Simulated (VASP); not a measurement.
# Al4B3P (P-3m1) in VASP: a series of runs, part 2 of 2

VASP 6.6.1.

**3. Relaxation of cell and atoms, PBE**

This run uses another cell than the first one, of 11.97 Å³/atom.

The input, INCAR:

```
SYSTEM = Al4B3P
PREC = Accurate
ENCUT = 600
EDIFF = 1E-6
ISMEAR = 0
SIGMA = 0.1
LREAL = Auto
LASPH = .True.
NELM = 60
ALGO = Fast
ISIF = 3
LWAVE = .False.
LCHARG = .False.
GGA = PE
IBRION = 2
NSW = 100
EDIFFG = -0.01
```

The input, KPOINTS:

```
regular mesh
0
Gamma
  12 12 2
  0 0 0
```

The input, POSCAR:

```
Al4B3P
1.0
    3.0238320455      0.0000000000      0.0000000000
   -1.5119160227      2.6187153681      0.0000000000
    0.0000000000      0.0000000000     24.1959434662
Al B P
8 6 2
Direct
    0.6666666667      0.3333333333      0.3597743322
    0.0000000000      0.0000000000      0.7931036941
    0.0000000000      0.0000000000      0.2068963059
    0.0000000000      0.0000000000      0.9307600150
    0.0000000000      0.0000000000      0.0692399850
    0.3333333333      0.6666666667      0.6402256678
    0.3333333333      0.6666666667      0.4528761329
    0.6666666667      0.3333333333      0.5471238671
    0.6666666667      0.3333333333      0.8633872363
    0.3333333333      0.6666666667      0.8614521362
    0.3333333333      0.6666666667      0.1366127637
    0.6666666667      0.3333333333      0.1385478638
    0.3333333333      0.6666666667      0.9995174507
    0.6666666667      0.3333333333      0.0004825493
    0.3333333333      0.6666666667      0.2807081956
    0.6666666667      0.3333333333      0.7192918044
```

Potentials or basis: VASP PAW PBE potentials, release 64 (Al, B, P).

Launch:

```sh
cat potpaw_PBE.64/Al/POTCAR potpaw_PBE.64/B/POTCAR potpaw_PBE.64/P/POTCAR > POTCAR
mpirun -np 1 vasp_std > vasp.out
```

OUTCAR:

```text
SYSTEM = Al4B3P
   PREC = Accurate
   ENCUT = 600
   EDIFF = 1E-6
   ISMEAR = 0
   LREAL = Auto
   LASPH = .True.
   NELM = 60
   ISIF = 3
   GGA = PE
   IBRION = 2
   NSW = 100
   EDIFFG = -0.01

 ion  position               nearest neighbor table
   1  0.667  0.333  0.360-  15 2.59  15 2.59  15 2.59   7 2.85   7 2.85   7 2.85
   2  0.000  0.000  0.793-  10 2.40  10 2.40  10 2.40   9 2.44   9 2.44   9 2.44  16 2.50  16 2.50
                            16 2.50   4 3.33
   3  0.000  0.000  0.207-  12 2.40  12 2.40  12 2.40  11 2.44  11 2.44  11 2.44  15 2.50  15 2.50
                            15 2.50   5 3.33
   4  0.000  0.000  0.931-   9 2.39   9 2.39   9 2.39  13 2.41  13 2.41  13 2.41  10 2.42  10 2.42
                            10 2.42  14 2.43  14 2.43  14 2.43   2 3.33   5 3.35
   5  0.000  0.000  0.069-  11 2.39  11 2.39  11 2.39  14 2.41  14 2.41  14 2.41  12 2.42  12 2.42
                            12 2.42  13 2.43  13 2.43  13 2.43   3 3.33   4 3.35
   6  0.333  0.667  0.640-  16 2.59  16 2.59  16 2.59   8 2.85   8 2.85   8 2.85
[... 495 lines left out ...]
 val. band max:        8.8631779761   @ k =   0.0833   0.0833   0.0000
 cond. band min:       8.9176321976   @ k =   0.3333   0.1667   0.0000
 fundamental gap:      0.0544542214
 Fermi energy:         8.8830559302

 k-point     1 :       0.0000    0.0000    0.0000
  band No.  band energies     occupation
      1      -6.3996      2.00000
      2      -5.9816      2.00000
      3      -5.4462      2.00000
      4      -4.9514      2.00000
      5      -4.6243      2.00000
      6      -1.6948      2.00000
[... 901 lines left out ...]
     34      11.5985      0.00000
     35      11.8802      0.00000

 [... further k-points ...]

------------------------ aborting loop because EDIFF is reached ----------------------------------------

  FORCE on cell =-STRESS in cart. coord.  units (eV):
  Direction    XX          YY          ZZ          XY          YZ          ZX
  --------------------------------------------------------------------------------------
  -------------------------------------------------------------------------------------
  Total       -0.0061960     -0.0061960      0.0126362     -0.0000000      0.0000000      0.0000000
  in kB       -0.0521196     -0.0521196      0.1062933     -0.0000000      0.0000000      0.0000000
  external PRESSURE =       0.0006847 kB  Pullay stress =       0.0000000 kB
[... 31 lines left out ...]
  FREE ENERGIE OF THE ION-ELECTRON SYSTEM (eV)
  ---------------------------------------------------
  free  energy   TOTEN  =       -80.5120074496 eV

  energy  without entropy=      -80.4958891420  energy(sigma->0) =      -80.50394830

 reached required accuracy - stopping structural energy minimisation
```

OSZICAR:

```text
N       E                     dE             d eps       ncg     rms          rms(c)
DAV:   1     0.140697953174E+03    0.14070E+03   -0.23068E+04  2660   0.143E+03
DAV:   2    -0.716361840690E+02   -0.21233E+03   -0.20484E+03  3420   0.203E+02
DAV:   3    -0.863494620751E+02   -0.14713E+02   -0.14267E+02  3405   0.491E+01
[... 104 lines left out ...]
DAV:   1    -0.805120116856E+02   -0.77448E-04   -0.55192E-03  2753   0.372E-01    0.288E-02
RMM:   2    -0.805120193740E+02   -0.76884E-05   -0.15301E-04  2660   0.597E-02    0.123E-02
RMM:   3    -0.805120278336E+02   -0.84596E-05   -0.49853E-05  2665   0.210E-02    0.122E-02
RMM:   4    -0.805120080860E+02    0.19748E-04   -0.95427E-06  2286   0.104E-02    0.598E-03
RMM:   5    -0.805120074496E+02    0.63645E-06   -0.32859E-06  1851   0.586E-03
  13 F= -.80512007E+02 E0= -.80503948E+02  d E =-.737586E-04
```

Wall time 58 min (1 thread of Oxide Virtual Turin-like, shared host); peak memory 0.42 GiB.

What came out:

| Quantity | Value |
| --- | --- |
| Free energy | -80.5120 eV |
| Relaxed volume | 11.90 Å³/atom |
| Relaxed cell | a = 3.039 Å, b = 3.039 Å, c = 23.818 Å, α = 90.00°, β = 90.00°, γ = 120.00° |
| Space group after relaxing (to 0.1 Å) | P-3m1 (No. 164) |
| Energy gained by relaxing | 2.4 meV/atom |
| Ionic steps | 13 |
| Pressure after relaxing | 0.0 GPa |
| Largest force after relaxing | 0.007 eV/Å |
| Band gap on the k mesh | zero (bands 26 and 27 overlap by 4.22 eV) |

Forces on the atoms (eV/Å):
```
Al   0.000  0.000  0.003
Al   0.000  0.000  0.003
Al   0.000  0.000 -0.003
Al   0.000  0.000 -0.005
Al   0.000  0.000  0.005
Al   0.000  0.000 -0.003
Al   0.000  0.000  0.007
Al   0.000  0.000 -0.007
B    0.000  0.000  0.002
B    0.000  0.000  0.000
B    0.000  0.000 -0.002
B    0.000  0.000  0.000
B    0.000  0.000 -0.001
B    0.000  0.000  0.001
P    0.000  0.000  0.006
P    0.000  0.000 -0.006
```

The path:
```csv
step,energy change (eV),largest force (eV/Å),pressure (GPa),volume (Å³)
1,0.0000,0.1726,-0.48,191.60
2,-0.0350,0.0656,0.01,190.59
3,-0.0351,0.0825,0.04,190.52
4,-0.0364,0.0425,0.01,190.58
5,-0.0369,0.0480,-0.03,190.64
6,-0.0373,0.0277,-0.01,190.58
7,-0.0375,0.0344,0.04,190.50
8,-0.0379,0.0306,0.00,190.54
9,-0.0383,0.0263,-0.09,190.65
10,-0.0384,0.0309,-0.12,190.67
11,-0.0386,0.0155,0.10,190.33
12,-0.0386,0.0190,0.05,190.40
13,-0.0387,0.0072,0.00,190.47
```

Final structure:
```yaml
crystal:
  lattice:
    - [3.03871, 0.00000, 0.00000]
    - [-1.51935, 2.63160, 0.00000]
    - [0.00000, 0.00000, 23.81840]
  atoms:
    - { symbol: Al, position: [0.66667, 0.33333, 0.36011] }
    - { symbol: Al, position: [0.00000, 0.00000, 0.79253] }
    - { symbol: Al, position: [0.00000, 0.00000, 0.20747] }
    - { symbol: Al, position: [0.00000, 0.00000, 0.93070] }
    - { symbol: Al, position: [0.00000, 0.00000, 0.06930] }
    - { symbol: Al, position: [0.33333, 0.66667, 0.63989] }
    - { symbol: Al, position: [0.33333, 0.66667, 0.45347] }
    - { symbol: Al, position: [0.66667, 0.33333, 0.54653] }
    - { symbol: B, position: [0.66667, 0.33333, 0.86310] }
    - { symbol: B, position: [0.33333, 0.66667, 0.86051] }
    - { symbol: B, position: [0.33333, 0.66667, 0.13690] }
    - { symbol: B, position: [0.66667, 0.33333, 0.13949] }
    - { symbol: B, position: [0.33333, 0.66667, 0.99933] }
    - { symbol: B, position: [0.66667, 0.33333, 0.00067] }
    - { symbol: P, position: [0.33333, 0.66667, 0.28162] }
    - { symbol: P, position: [0.66667, 0.33333, 0.71838] }
```

The gap in the log of VASP goes by the Fermi energy; the results here count the filled bands.